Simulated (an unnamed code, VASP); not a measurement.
## Pd4Pt in VASP and in the unnamed code

Contents of INCAR:

```
ALGO = Fast ; EDIFF = 1E-7
EDIFFG = -0.08 ; ENCUT = 600
GGA = PE ; IBRION = 2
ISIF = 3 ; ISMEAR = 0
LASPH = True ; LCHARG = False
LREAL = False ; LWAVE = False
NELM = 100 ; NSW = 36
PREC = Accurate ; SIGMA = 0.2
```

Contents of KPOINTS:

```
k-points
0
Gamma
  5 5 3
```

File POSCAR:

```
Pd4Pt
1.0
    4.1761063300      0.0000000000      0.0000000000
   -2.0880531600      3.6166141700      0.0000000000
    0.0000000000      0.0000000000      5.1070271800
Pd Pt
4 1
Direct
    0.5000000000      0.0000000000      0.0000000000
    0.0000000000      0.5000000000      0.0000000000
    0.5000000000      0.5000000000      0.0000000000
    0.0000000000      0.0000000000      0.5000000000
    0.0000000000      0.0000000000      0.0000000000
```

Input for the unnamed code:

```yaml
crystal:
  lattice:
    - [4.17610633, 0.0, 0.0]
    - [-2.08805316, 3.61661417, 0.0]
    - [0.0, 0.0, 5.10702718]
  atoms:
    - { symbol: Pd, position: [0.5, 0.0, 0.0] }
    - { symbol: Pd, position: [0.0, 0.5, 0.0] }
    - { symbol: Pd, position: [0.5, 0.5, 0.0] }
    - { symbol: Pd, position: [0.0, 0.0, 0.5] }
    - { symbol: Pt, position: [0.0, 0.0, 0.0] }
basis:
  ecutwfc: 420
kpoints:
  mp_grid: { grid: [5, 5, 3] }
hamiltonian:
  xc: pbe
scf:
  occupations: { method: gaussian, width: 0.2 }
  lower_state_search: "off"
output:
  forces: true
  stress: true
  eigenvalues: true
relax:
  adjacent_minimum: "off"
  f_tol: 0.08
  max_steps: 16
  cell: { stress_tol: 0.8 }
```

Alike in both runs: task relaxation of cell and atoms; functional PBE; k mesh 5 × 5 × 3; occupations gaussian, width 0.2 eV; no spin polarisation.

|  | VASP | unnamed code |
| --- | --- | --- |
| version | VASP 6.6.1 | unnamed code |
| potentials or method | VASP PAW PBE potentials, release 64 (Pd, Pt) | scalar-relativistic, plane waves, PAW |
| plane-wave cutoff (eV) | 600 | 420 |
| valence electrons in the cell | 50 | 90 |

VASP gave:

| Quantity | Value |
| --- | --- |
| gap on the k mesh at the Fermi level, each at its own relaxed structure (eV) | none |
| relaxed volume (Å³/atom) | 23.79 |
| relaxed length of the cell vector where the two differ most in proportion (Å) | 4.942 |

Question: Estimate the unnamed code's values.

Answer: gap on the k mesh at the Fermi level, each at its own relaxed structure (eV): none; relaxed volume (Å³/atom): 23.97; relaxed length of the cell vector where the two differ most in proportion (Å): 4.970.

A gap of «none» marks a metal or a gap that the smearing closes. VASP's potentials hold 50 valence electrons a cell and the unnamed code's 90, so a difference there can come from the potentials and not from the codes.

The k mesh is coarse, so the values compare programs but aren't converged. Spin-orbit coupling is off throughout. Noted on VASP's run: the volume moved by over 15 %.

Time and hardware:

|  | VASP | unnamed code |
| --- | --- | --- |
| wall time | not given | 28 s |
| run on | 1 core | 1 thread |
| processor | Intel Xeon 8259CL | Intel Xeon Platinum 8488C (Sapphire Rapids) |
| launch command | `mpirun -np 1 vasp_std > vasp.out` | `dft run input.yaml --threads 1 --pin off --max-ram 2560MiB --backend cpu --events-out ev --progress --plain --runs-dir out` |

Each run was timed once on a shared host, so it is rough. The unnamed code's time covers its whole relaxation, of 13 steps. The unnamed code was a development build.
